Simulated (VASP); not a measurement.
Si23ClO47 (a cell with a defect): single point with PBE

Si23ClO47 (a cell with a defect):

```
Si O Cl
1.0
    10.04164    0.00000    0.00000
    -5.02082    8.69631    0.00000
     0.00000    0.00000   11.01855
Si O Cl
23 47 1
Direct
  0.99792 0.24162 0.16725
  0.26325 0.26731 0.00108
  0.22991 0.00605 0.33825
  0.00981 0.23048 0.66962
  0.24342 0.00823 0.83006
  0.99872 0.73232 0.16838
  0.26093 0.76525 0.99620
  0.23298 0.51381 0.32765
  0.00108 0.74251 0.66933
  0.25838 0.76906 0.49934
  0.23667 0.50004 0.83190
  0.49595 0.23803 0.17139
  0.75368 0.25615 0.00156
  0.73781 0.99885 0.33314
  0.51061 0.23452 0.65842
  0.77449 0.25757 0.50684
  0.73283 0.99528 0.83385
  0.49774 0.74495 0.16163
  0.75757 0.75622 0.00016
  0.74279 0.49293 0.33914
  0.49558 0.73775 0.66421
  0.76100 0.75871 0.50047
  0.73349 0.49616 0.83090
  0.07523 0.37782 0.26856
  0.12462 0.21197 0.09992
  0.17751 0.12321 0.38874
  0.41918 0.29877 0.07054
  0.36672 0.08083 0.23477
  0.07640 0.37001 0.77201
  0.29569 0.42668 0.93687
  0.13883 0.18842 0.63117
  0.21391 0.13502 0.89806
  0.45591 0.27362 0.53341
  0.38134 0.08150 0.73128
  0.07945 0.86460 0.27007
  0.28881 0.92981 0.44204
  0.12609 0.70448 0.09876
  0.20080 0.64243 0.38921
  0.42393 0.80353 0.05775
  0.36046 0.58732 0.21972
  0.08293 0.87874 0.76920
  0.29025 0.92424 0.93523
  0.12551 0.70746 0.60364
  0.20781 0.63084 0.89422
  0.41634 0.79321 0.56160
  0.36950 0.57930 0.72887
  0.58502 0.37163 0.27166
  0.80024 0.41443 0.44057
  0.61925 0.20292 0.10326
  0.70640 0.12217 0.40370
  0.91455 0.29376 0.06598
  0.87073 0.08198 0.23027
  0.57859 0.37462 0.76013
  0.78343 0.41151 0.93261
  0.65598 0.20757 0.62152
  0.69852 0.11655 0.90491
  0.93871 0.28535 0.55773
  0.86318 0.07931 0.73148
  0.57805 0.87553 0.26638
  0.79038 0.91233 0.42957
  0.62296 0.70739 0.10163
  0.71254 0.62145 0.40246
  0.91322 0.78329 0.06740
  0.87554 0.57244 0.23433
  0.57329 0.86851 0.76964
  0.79125 0.91410 0.93292
  0.62586 0.70978 0.60121
  0.69967 0.61984 0.89971
  0.91845 0.79429 0.56830
  0.87581 0.58476 0.73625
  0.31787 0.43573 0.45744
```

- Program: VASP 6.6.1
- Task: single point
- Functional: PBE
- Potentials or basis: VASP PAW PBE potentials, release 64 (Si, O, Cl)
- Cutoff: 520 eV
- k mesh: 1 × 1 × 1
- Occupations: fermi-dirac, width 0.01 eV
- Spin: no spin polarisation
- Dipole correction: no
- Charge: -1
- Further INCAR settings: LREAL = Auto; ALGO = Normal; EDIFF = 1e-06; NBANDS = 232; NELECT = 382.0

- Largest force: 0.143 eV/Å

Forces in eV/Å, atoms in the order of the input:
```
Si   0.006 -0.007  0.011
Si  -0.005  0.008  0.020
Si   0.086 -0.074 -0.037
Si  -0.081  0.006  0.007
Si  -0.027 -0.005  0.021
Si   0.009 -0.028 -0.025
Si   0.013  0.008  0.009
Si   0.056 -0.059  0.073
Si   0.008 -0.013  0.000
Si   0.015 -0.016 -0.005
Si  -0.003  0.020  0.014
Si   0.013  0.010 -0.008
Si   0.015  0.008  0.009
Si  -0.008 -0.011 -0.025
Si   0.029 -0.037  0.099
Si   0.003  0.016 -0.038
Si  -0.026 -0.006  0.026
Si   0.010 -0.018  0.010
Si   0.002  0.009  0.022
Si  -0.021 -0.003 -0.004
Si   0.004 -0.008 -0.003
Si   0.002  0.014 -0.012
Si   0.007  0.016  0.020
O    0.005 -0.010 -0.008
O    0.009  0.011 -0.022
O   -0.093  0.094  0.055
O    0.000 -0.014  0.008
O   -0.023 -0.010  0.021
O   -0.004 -0.030 -0.022
O   -0.016 -0.004 -0.011
O    0.096 -0.014 -0.016
O    0.019 -0.003 -0.002
O   -0.044  0.010 -0.095
O    0.014  0.030 -0.018
O    0.025  0.034  0.025
O   -0.023  0.010 -0.021
O   -0.005  0.014 -0.006
O   -0.006  0.035  0.026
O   -0.014 -0.010 -0.003
O   -0.004  0.011  0.001
O    0.008 -0.006 -0.006
O   -0.017  0.008 -0.023
O   -0.005  0.014  0.003
O    0.015 -0.008 -0.005
O    0.005 -0.011  0.010
O   -0.010  0.007 -0.003
O    0.015 -0.008 -0.009
O   -0.003 -0.015  0.000
O   -0.009  0.014  0.005
O    0.005  0.024  0.023
O   -0.013 -0.011 -0.005
O   -0.013  0.003  0.009
O    0.002 -0.026 -0.018
O   -0.019 -0.002 -0.015
O   -0.021  0.001  0.015
O    0.015  0.000 -0.004
O    0.016 -0.011  0.020
O    0.015  0.032 -0.015
O    0.015  0.003  0.000
O   -0.003 -0.016  0.011
O    0.012  0.012 -0.014
O    0.009  0.006  0.012
O    0.001 -0.014  0.006
O   -0.015  0.000  0.018
O    0.011 -0.005 -0.007
O   -0.016  0.001 -0.021
O    0.000  0.010 -0.010
O    0.019 -0.007 -0.007
O   -0.001 -0.018  0.009
O   -0.013  0.002  0.002
Cl  -0.049  0.038 -0.074
```

Levels at points of the mesh, in eV from the Fermi level:
```csv
k point,band 188,band 189,band 190,band 191,band 192,band 193,band 194,band 195
"(0.00, 0.00, 0.00)",-0.36,-0.21,-0.02,-0.01,0.00,4.62,6.47,6.50
```

Run time: 18 min on 1 thread of Intel(R) Xeon(R) Platinum 8259CL CPU @ 2.50GHz (Skylake/Cascade Lake), on a shared host, peak memory 1.1 GiB.

Caveat: the k points lie up to 0.72 Å⁻¹ apart; the cell carries a net charge on a neutralising background, which shifts energy and pressure; the cell is charged against a uniform background, so pressure and absolute levels hang on convention.
